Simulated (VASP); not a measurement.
YSe2: single point with HSE06

The system is YSe2.

```
Y Se
1.0
    -2.04253    2.84009    6.79235
     2.04253   -2.84009    6.79235
     2.04253    2.84009   -6.79235
Y Se
2 4
Direct
  0.84932 0.84932 0.00000
  0.15068 0.15068 0.00000
  0.70823 0.20823 0.50000
  0.29177 0.79177 0.50000
  0.78966 0.50000 0.28966
  0.21034 0.50000 0.71034
```

This cell differs from its parent crystal: uniaxial z strain +1.8%.

```json
{
  "Program": "VASP 6.6.1",
  "Task": "single point",
  "Functional": "HSE06",
  "Potentials or basis": "VASP PAW PBE potentials, release 64 (Y_sv, Se)",
  "Cutoff": "520 eV",
  "k mesh": "4 × 4 × 4",
  "Occupations": "gaussian, width 0.01 eV",
  "Spin": "no spin polarisation"
}
```

| Property | Result |
| --- | --- |
| Pressure | -1.4 GPa |
| Largest force | 0.146 eV/Å |
| Band gap on the k mesh | 1.07 eV (least direct gap 1.65 eV) |

Forces in eV/Å, atoms in the order of the input:
```
Y    0.000  0.000 -0.050
Y    0.000  0.000  0.050
Se   0.000  0.000  0.052
Se   0.000  0.000 -0.052
Se   0.000  0.146  0.000
Se   0.000 -0.146  0.000
```

Stress tensor (GPa, compression positive):
```
-0.94  0.00  0.00
 0.00 -1.19  0.00
 0.00  0.00 -2.02
```

Levels at points of the mesh, in eV from the valence-band top:
```
           k point  band 19  band 20  band 21  band 22  band 23  band 24  band 25  band 26  band 27  band 28
(0.00, 0.00, 0.00)    -1.33    -1.11    -0.70    -0.37    -0.18     2.10     3.30     3.79     3.84     4.24
(0.50, 0.00, 0.00)    -1.91    -1.73    -1.45    -0.96    -0.75     1.12     2.04     3.39     4.09     4.21
(0.00, 0.50, 0.00)    -2.38    -2.24    -1.74    -1.40    -1.21     3.37     4.15     4.28     4.76     4.90
(0.50, 0.50, 0.00)    -2.04    -1.97    -1.59    -1.27    -0.99     1.24     3.71     4.18     4.40     4.76
(0.50, 0.50, 0.50)    -2.05    -1.66    -0.77    -0.66     0.00     1.65     3.36     3.96     3.98     4.86
```

Run time: 32 min on 4 MPI ranks on Intel(R) Xeon(R) 6975P-C (Granite Rapids), on a shared host, peak memory 0.68 GiB a rank.

Caveat: the cell differs from its parent crystal (uniaxial z strain +1.8%); the PAW data sets were made with another functional, which shifts forces and pressure a little. A k mesh can miss the band edges.
